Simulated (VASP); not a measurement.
# Cd (P6_3/mmc) in VASP: single point with PBEsol

Aim: the single point of Cd with PBEsol.

Everything below comes from runs of VASP 6.6.1. Logs are shortened: lines on timing, memory, paths and dates and some standing lists are left out, and cuts for length are marked.

## (1) The cell of the first run

It takes space group P6_3/mmc (No. 194, hexagonal). The conventional cell has a = 3.114 Å, b = 3.114 Å, c = 9.938 Å, α = 90.00°, β = 90.00°, γ = 120.00°. Cd (site symmetry -3m) has 12 Cd at 3.07 to 3.11 Å within 4.0 Å. Within 4.0 Å of Cd (site symmetry -6m2) lie 12 Cd at 3.07 to 3.11 Å.

## (2) Single point, PBEsol

File INCAR:

```
SYSTEM = Cd
ALGO = Fast ; EDIFF = 1E-7
ENCUT = 520 ; GGA = PS
ISIF = 2 ; ISMEAR = 0
LASPH = .True. ; LCHARG = .False.
LREAL = .False. ; LWAVE = .False.
NBANDS = 32 ; NELM = 100
PREC = Accurate ; SIGMA = 0.1
```

File KPOINTS:

```
k-points
0
Gamma
  18 18 4
  0 0 0
```

File POSCAR:

```
Cd
1.0
    3.1139701222      0.0000000000      0.0000000000
   -1.5569850611      2.6967772324      0.0000000000
    0.0000000000      0.0000000000      9.9377394884
Cd
4
Direct
    0.0000000000      0.0000000000      0.0000000000
    0.3333333333      0.6666666667      0.2500000000
    0.0000000000      0.0000000000      0.5000000000
    0.6666666667      0.3333333333      0.7500000000
```

Potentials or basis: VASP PAW PBE potentials, release 64 (Cd).

Launch:

```console
cat potpaw_PBE.64/Cd/POTCAR > POTCAR
mpirun -np 1 vasp_std > vasp.out
```

OUTCAR:

```text
SYSTEM = Cd
   EDIFF = 1E-7
   ENCUT = 520
   GGA = PS
   ISIF = 2
   ISMEAR = 0
   LASPH = .True.
   LREAL = .False.
   NELM = 100
   PREC = Accurate

 ion  position               nearest neighbor table
   1  0.000  0.000  0.000-   2 3.07   4 3.07   2 3.07   4 3.07   4 3.07   2 3.07
   2  0.333  0.667  0.250-   1 3.07   3 3.07   1 3.07   3 3.07   1 3.07   3 3.07
   3  0.000  0.000  0.500-   2 3.07   4 3.07   2 3.07   4 3.07   4 3.07   2 3.07
   4  0.667  0.333  0.750-   1 3.07   3 3.07   1 3.07   3 3.07   1 3.07   3 3.07

  LATTYP: Found a hexagonal cell.
 ALAT       =     3.1139701222
 C/A-ratio  =     3.1913406675

  Lattice vectors:

 A1 = (   3.1139701222,   0.0000000000,   0.0000000000)
 A2 = (  -1.5569850611,   2.6967772324,   0.0000000000)
 A3 = (   0.0000000000,   0.0000000000,   9.9377394884)

Analysis of symmetry for initial positions (statically):
=====================================================================
 Subroutine PRICEL returns:
 Original cell was already a primitive cell.

 Routine SETGRP: Setting up the symmetry group for a
 hexagonal supercell.

 Subroutine GETGRP returns: Found 24 space group operations
 (whereof 12 operations were pure point group operations)
 out of a pool of 24 trial point group operations.

The static configuration has the point symmetry D_3d.
 The point group associated with its full space group is D_6h.

Analysis of symmetry for dynamics (positions and initial velocities):
=====================================================================
 Subroutine PRICEL returns:
 Original cell was already a primitive cell.

 Routine SETGRP: Setting up the symmetry group for a
 hexagonal supercell.

 Subroutine GETGRP returns: Found 24 space group operations
 (whereof 12 operations were pure point group operations)
 out of a pool of 24 trial point group operations.

The dynamic configuration has the point symmetry D_3d.
 The point group associated with its full space group is D_6h.

 Subroutine INISYM returns: Found 24 space group operations
 (whereof 12 operations are pure point group operations),
 and found     1 'primitive' translations

----------------------------------------------------------------------------------------

                                     Primitive cell

  volume of cell :      83.4540

  direct lattice vectors                    reciprocal lattice vectors
     3.113970122  0.000000000  0.000000000     0.321133460  0.185406490  0.000000000
    -1.556985061  2.696777232  0.000000000     0.000000000  0.370812979  0.000000000
     0.000000000  0.000000000  9.937739488     0.000000000  0.000000000  0.100626506

  length of vectors
     3.113970122  3.113970122  9.937739488     0.370812979  0.370812979  0.100626506

  position of ions in fractional coordinates (direct lattice)
     0.000000000  0.000000000  0.000000000
     0.333333333  0.666666667  0.250000000
     0.000000000  0.000000000  0.500000000
     0.666666667  0.333333333  0.750000000

  ion indices of the primitive-cell ions
   primitive index   ion index
                 1           1
                 2           2
                 3           3
                 4           4

----------------------------------------------------------------------------------------

 KPOINTS: k-points

Automatic generation of k-mesh.
 Grid dimensions read from file:
 generate k-points for:   18   18    4

 Generating k-lattice:

  Cartesian coordinates                     Fractional coordinates (reciprocal lattice)
     0.017840748  0.010300361  0.000000000     0.055555556  0.000000000  0.000000000
     0.000000000  0.020600721  0.000000000     0.000000000  0.055555556  0.000000000
     0.000000000  0.000000000  0.025156626     0.000000000  0.000000000  0.250000000

  Length of vectors
     0.020600721  0.020600721  0.025156626

  Shift w.r.t. Gamma in fractional coordinates (k-lattice)
     0.000000000  0.000000000  0.000000000

 Subroutine IBZKPT returns following result:
 ===========================================

 Found    111 irreducible k-points:

 Following reciprocal coordinates:
            Coordinates               Weight
  0.000000  0.000000  0.000000      1.000000
  0.055556 -0.000000  0.000000      6.000000
  0.111111 -0.000000  0.000000      6.000000
  0.166667 -0.000000  0.000000      6.000000
  0.222222 -0.000000  0.000000      6.000000
  0.277778 -0.000000  0.000000      6.000000
[... 16 lines left out ...]
  0.333333  0.111111  0.000000     12.000000
  0.388889  0.111111  0.000000     12.000000
 [... further k-points ...]
   k-points           NKPTS =    111   k-points in BZ     NKDIM =    111   number of bands    NBANDS=     32
   number of dos      NEDOS =    301   number of ions     NIONS =      4
   total plane-waves  NPLWV =  46080
   dimension x,y,z NGX =    24 NGY =   24 NGZ =   80
   dimension x,y,z NGXF=    48 NGYF=   48 NGZF=  160
   ions per type =               4
   NGX,Y,Z   is equivalent  to a cutoff of  12.81, 12.81, 13.38 a.u.
   NGXF,Y,Z  is equivalent  to a cutoff of  25.63, 25.63, 26.77 a.u.
 SYSTEM =  Cd
   PREC   = accura    normal or accurate (medium, high low for compatibility)
   ISTART =      0    job   : 0-new  1-cont  2-samecut
   ICHARG =      2    charge: 1-file 2-atom 10-const
   ISPIN  =      1    spin polarized calculation?
   LNONCOLLINEAR =      F non collinear calculations
   LSORBIT =      F    spin-orbit coupling
   LASPH  =      T    aspherical Exc in radial PAW
   ENCUT  =  520.0 eV  38.22 Ry    6.18 a.u.   5.79  5.79 18.48*2*pi/ulx,y,z
   NELM   =    100;   NELMIN=  2; NELMDL= -5     # of ELM steps
   EDIFF  = 0.1E-06   stopping-criterion for ELM
   LREAL  =      F    real-space projection
   EDIFFG = 0.1E-05   stopping-criterion for IOM
   NSW    =      0    number of steps for IOM
   IBRION =     -1    ionic relax: 0-MD 1-quasi-New 2-CG
   NFREE  =      0    steps in history (QN), initial steepest desc. (CG)
   ISIF   =      2    stress and relaxation
   ISYM   =      2    0-nonsym 1-usesym 2-fastsym
   POTIM  = 0.5000    time-step for ionic-motion
   TEBEG  =    0.0;   TEEND  =   0.0 temperature during run
   PSTRESS=    0.0 pullay stress
   NELECT =      48.0000    total number of electrons
   NUPDOWN=      -1.0000    fix difference up-down
   EMIN   =  10.00;   EMAX   =-10.00  energy-range for DOS
   EFERMI =   0.00;   METHOD = LEGACY
   ISMEAR =     0;   SIGMA  =   0.10  broadening in eV -4-tet -1-fermi 0-gaus
   EFERMI_NEDOS =   21; number of points for ismear=-14 and -15
   IALGO  =     68    algorithm
   IMIX   =      4    mixing-type and parameters
     AMIX     =   0.40;   BMIX     =  1.00
     AMIX_MAG =   1.60;   BMIX_MAG =  1.00
  volume/ion in A,a.u.               =      20.86       140.79
  Fermi-wavevector in a.u.,A,eV,Ry     =   1.361464  2.572794 25.219549  1.853585
  Thomas-Fermi vector in A             =   2.488038
   LORBIT       =      0    0 simple, 1 ext, 2 COOP (PROOUT), +10 PAW based schemes
   GGA     = PS    functional components
   LHFCALC =     F    Hartree Fock is set to
   AEXX    =    0.0000 exact exchange contribution
   IVDW    =     0    specifies the selected vdW correction
   LEPSILON=     F    determine dielectric tensor
   LRPA    =     F    only Hartree local field effects (RPA)
 non-spin polarized calculation
 RMM-DIIS sequential band-by-band and
 Gauss-broadening in eV      SIGMA  =   0.10
  energy-cutoff  :      520.00
  volume of cell :       83.45
 maximum number of plane-waves:      2270
 NGX is ok and might be reduce to    24
   NGX = 11   NGY = 11   NGZ = 37

 number of electron      48.0000012 magnetization

 Free energy of the ion-electron system (eV)
  ---------------------------------------------------
  ext. energy  EPLUGINS =         0.00000000
  ---------------------------------------------------
  free energy    TOTEN  =        -4.73359607 eV

  energy without entropy =       -4.72527098  energy(sigma->0) =       -4.72943352

 E-fermi :   3.0982     XC(G=0): -11.4072

 val. band max:        3.0611566590   @ k =   0.3889   0.1667   0.2500
 cond. band min:       3.0995143350   @ k =   0.2222   0.2222   0.2500
 fundamental gap:      0.0383576760
 Fermi energy:         3.0981547614

 k-point     1 :       0.0000    0.0000    0.0000
  band No.  band energies     occupation
      1      -6.7886      2.00000
      2      -6.4854      2.00000
      3      -6.4676      2.00000
      4      -6.2280      2.00000
      5      -6.2280      2.00000
      6      -6.2259      2.00000
[... 24 lines left out ...]
     31      16.4563      0.00000
     32      16.6119      0.00000

 k-point     2 :       0.0556   -0.0000    0.0000
  band No.  band energies     occupation
      1      -6.7649      2.00000
      2      -6.4686      2.00000
      3      -6.4444      2.00000
      4      -6.2393      2.00000
      5      -6.2372      2.00000
      6      -6.2122      2.00000
[... 24 lines left out ...]
     31      15.7369      0.00000
     32      15.7643      0.00000

 k-point     3 :       0.1111   -0.0000    0.0000
  band No.  band energies     occupation
      1      -6.7036      2.00000
      2      -6.4405      2.00000
      3      -6.3944      2.00000
      4      -6.2757      2.00000
      5      -6.2568      2.00000
      6      -6.2206      2.00000
[... 24 lines left out ...]
     31      13.9734      0.00000
     32      15.4074      0.00000

 k-point     4 :       0.1667   -0.0000    0.0000
  band No.  band energies     occupation
      1      -6.6439      2.00000
      2      -6.4482      2.00000
      3      -6.3836      2.00000
      4      -6.3069      2.00000
      5      -6.2729      2.00000
      6      -6.2615      2.00000
[... 654 lines left out ...]
     31      10.3973      0.00000
     32      11.2132      0.00000

 k-point    23 :       0.3333    0.1111    0.0000
  band No.  band energies     occupation
      1      -6.7650      2.00000
      2      -6.7397      2.00000
      3      -6.6984      2.00000
      4      -6.4982      2.00000
      5      -6.4800      2.00000
      6      -6.3389      2.00000
[... 24 lines left out ...]
     31       9.8899      0.00000
     32      10.0121      0.00000

 k-point    24 :       0.3889    0.1111    0.0000
  band No.  band energies     occupation
      1      -6.8059      2.00000
      2      -6.8024      2.00000
      3      -6.7366      2.00000
      4      -6.5174      2.00000
      5      -6.5101      2.00000
      6      -6.3835      2.00000
[... 24 lines left out ...]
     31       8.9996      0.00000
     32       9.7567      0.00000

 [... further k-points ...]

------------------------ aborting loop because EDIFF is reached ----------------------------------------

  FORCE on cell =-STRESS in cart. coord.  units (eV):
  Direction    XX          YY          ZZ          XY          YZ          ZX
  --------------------------------------------------------------------------------------
  -------------------------------------------------------------------------------------
  Total        0.1875287      0.1875287      0.1948871     -0.0000000     -0.0000000      0.0000000
  in kB        3.6002387      3.6002387      3.7415073     -0.0000000     -0.0000000      0.0000000
  external PRESSURE =       3.6473282 kB  Pullay stress =       0.0000000 kB

 VOLUME and BASIS-vectors are now :
 -----------------------------------------------------------------------------
  energy-cutoff  :      520.00
  volume of cell :       83.45
      direct lattice vectors                 reciprocal lattice vectors
     3.113970122  0.000000000  0.000000000     0.321133460  0.185406490  0.000000000
    -1.556985061  2.696777232  0.000000000     0.000000000  0.370812979  0.000000000
     0.000000000  0.000000000  9.937739488     0.000000000  0.000000000  0.100626506

 POSITION                                       TOTAL-FORCE (eV/Angst)
 -----------------------------------------------------------------------------------
      0.00000      0.00000      0.00000         0.000000      0.000000      0.000000
     -0.00000      1.79785      2.48443         0.000000     -0.000000     -0.000000
      0.00000      0.00000      4.96887         0.000000      0.000000      0.000000
      1.55699      0.89893      7.45330        -0.000000      0.000000     -0.000000
 -----------------------------------------------------------------------------------
    total drift:                               -0.000000      0.000000     -0.000000

  FREE ENERGIE OF THE ION-ELECTRON SYSTEM (eV)
  ---------------------------------------------------
  free  energy   TOTEN  =        -4.7335960663 eV

  energy  without entropy=       -4.7252709769  energy(sigma->0) =       -4.72943352
```

It took 89 s on 1 thread of Intel Xeon 6975P-C (Granite Rapids), shared host; peak memory 0.35 GiB.

Results:

- Free energy: -4.7336 eV
- Pressure: 0.4 GPa
- Band gap on the k mesh: zero (bands 24 and 25 overlap by 2.50 eV)

Caveat: the PAW data sets were made with another functional, which shifts forces and pressure a little.
